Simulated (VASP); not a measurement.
# C61N2 (a cell with a defect): single point with HSE06

C61N2 (a cell with a defect):

```
C N
1.0
     7.14316    0.00000    0.00000
     0.00000    7.14316    0.00000
     0.00000    0.00000    7.14316
C N
61 2
Direct
  0.99917 0.99914 0.25019
  0.99917 0.25001 0.99933
  0.24972 0.99835 0.99853
  0.12740 0.12627 0.36994
  0.12740 0.36975 0.12645
  0.37023 0.12502 0.12520
  0.99995 0.00039 0.74932
  0.00368 0.25263 0.49708
  0.25157 0.00179 0.49848
  0.25157 0.25122 0.74791
  0.12478 0.12550 0.87347
  0.12740 0.37977 0.62344
  0.37884 0.12479 0.62492
  0.37513 0.37476 0.87494
  0.00368 0.49689 0.25281
  0.99995 0.74913 0.00057
  0.25157 0.49830 0.00198
  0.25157 0.74773 0.25140
  0.12740 0.62325 0.37995
  0.12478 0.87328 0.12568
  0.37884 0.62473 0.12497
  0.37513 0.87476 0.37494
  0.99917 0.49951 0.75056
  0.99917 0.75038 0.49970
  0.24972 0.75117 0.75136
  0.12478 0.62402 0.87642
  0.12478 0.87624 0.62421
  0.37023 0.62450 0.62468
  0.37453 0.87476 0.87494
  0.49811 0.00118 0.25141
  0.49811 0.25123 0.00137
  0.74914 0.00039 0.00057
  0.74831 0.25099 0.25118
  0.62275 0.12631 0.37773
  0.62275 0.37754 0.12649
  0.87372 0.12538 0.12556
  0.87431 0.37476 0.37494
  0.49853 0.99777 0.75194
  0.51224 0.23517 0.51454
  0.75155 0.99839 0.49915
  0.75155 0.25055 0.75131
  0.62405 0.12480 0.87601
  0.62275 0.37198 0.62339
  0.87657 0.12558 0.62412
  0.87620 0.37476 0.87494
  0.51224 0.51435 0.23535
  0.49853 0.75176 0.99795
  0.75155 0.49897 0.99858
  0.75155 0.75113 0.25073
  0.62275 0.62321 0.37216
  0.62405 0.87582 0.12498
  0.87657 0.62394 0.12577
  0.87620 0.87476 0.37494
  0.49811 0.49829 0.74852
  0.49811 0.74834 0.49847
  0.74831 0.49853 0.49871
  0.74914 0.74913 0.74932
  0.62405 0.62472 0.87388
  0.62405 0.87370 0.62491
  0.87373 0.62414 0.62432
  0.87432 0.87476 0.87494
  0.24137 0.23869 0.23887
  0.24137 0.51083 0.51102
```

```json
{"Program": "VASP 6.6.1", "Task": "single point", "Functional": "HSE06", "Potentials or basis": "VASP PAW PBE potentials, release 64 (C, N)", "Cutoff": "520 eV", "k mesh": "1 × 1 × 1", "Occupations": "fermi-dirac, width 0.01 eV", "Spin": "collinear spin", "Fixed moment": "1 μB"}
```

- Largest force: 1.300 eV/Å
- Net moment: 1.00 μB per cell
- Site moments: C +0.00, -0.00, +0.01, -0.01, +0.02, +0.26 (each value once); N +0.00 μB
- Valence electrons inside the program's atomic spheres: C 2.59, 2.53, 2.54, 2.58, 2.56, 2.57, 2.60, 2.62, 2.64, 2.61 (each value once); N 3.92

Forces in eV/Å, atoms in the order of the input:
```
C    0.096 -0.017  0.055
C    0.096  0.055 -0.017
C    0.088  0.031  0.031
C   -0.085  0.006 -0.240
C   -0.085 -0.240  0.006
C   -0.139  0.079  0.079
C    0.041  0.015 -0.015
C   -0.077  0.013 -0.013
C    0.123 -0.076 -0.017
C    0.123  0.017  0.076
C   -0.030 -0.025  0.068
C   -0.085  0.240 -0.006
C   -0.782  0.227 -0.227
C   -0.106  0.000  0.000
C   -0.077 -0.013  0.013
C    0.041 -0.015  0.015
C    0.123 -0.017 -0.076
C    0.123  0.076  0.017
C   -0.085 -0.006  0.240
C   -0.030  0.068 -0.025
C   -0.782 -0.227  0.227
C   -0.106  0.000  0.000
C    0.096 -0.055  0.017
C    0.096  0.017 -0.055
C    0.088 -0.031 -0.031
C   -0.030  0.025 -0.068
C   -0.030 -0.068  0.025
C   -0.139 -0.079 -0.079
C   -0.038  0.000  0.000
C   -0.023  0.200 -0.074
C   -0.023 -0.074  0.200
C    0.016 -0.029 -0.029
C   -0.179 -0.100 -0.100
C    0.418 -0.293  0.104
C    0.418  0.104 -0.293
C   -0.005 -0.012 -0.012
C    0.194  0.000  0.000
C    0.329  0.052 -0.052
C    0.304  0.894 -0.894
C    0.008 -0.021 -0.153
C    0.008  0.153  0.021
C    0.048  0.012  0.028
C    0.418 -0.104  0.293
C   -0.019 -0.020  0.020
C   -0.140  0.000  0.000
C    0.304 -0.894  0.894
C    0.329 -0.052  0.052
C    0.008 -0.153 -0.021
C    0.008  0.021  0.153
C    0.418  0.293 -0.104
C    0.048  0.028  0.012
C   -0.019  0.020 -0.020
C   -0.140  0.000  0.000
C   -0.023  0.074 -0.200
C   -0.023 -0.200  0.074
C   -0.179  0.100  0.100
C    0.016  0.029  0.029
C    0.048 -0.012 -0.028
C    0.048 -0.028 -0.012
C   -0.005  0.012  0.012
C    0.033  0.000  0.000
N   -0.532 -0.207 -0.207
N   -0.532  0.207  0.207
```

Wall time 17 min on 1 × NVIDIA H100 80GB with 1 thread of AMD EPYC 7R13 Processor (Zen 3) (shared host), peak memory 1.4 GiB.

Caveat: the k points lie up to 0.88 Å⁻¹ apart, too coarse for converged energies, forces and pressures; the cell carries a net charge on a neutralising background, which shifts energy and pressure; the PAW data sets were made with another functional, which shifts forces and pressure a little; the total moment is fixed, so each spin has its own Fermi level and the state may be an excited one.
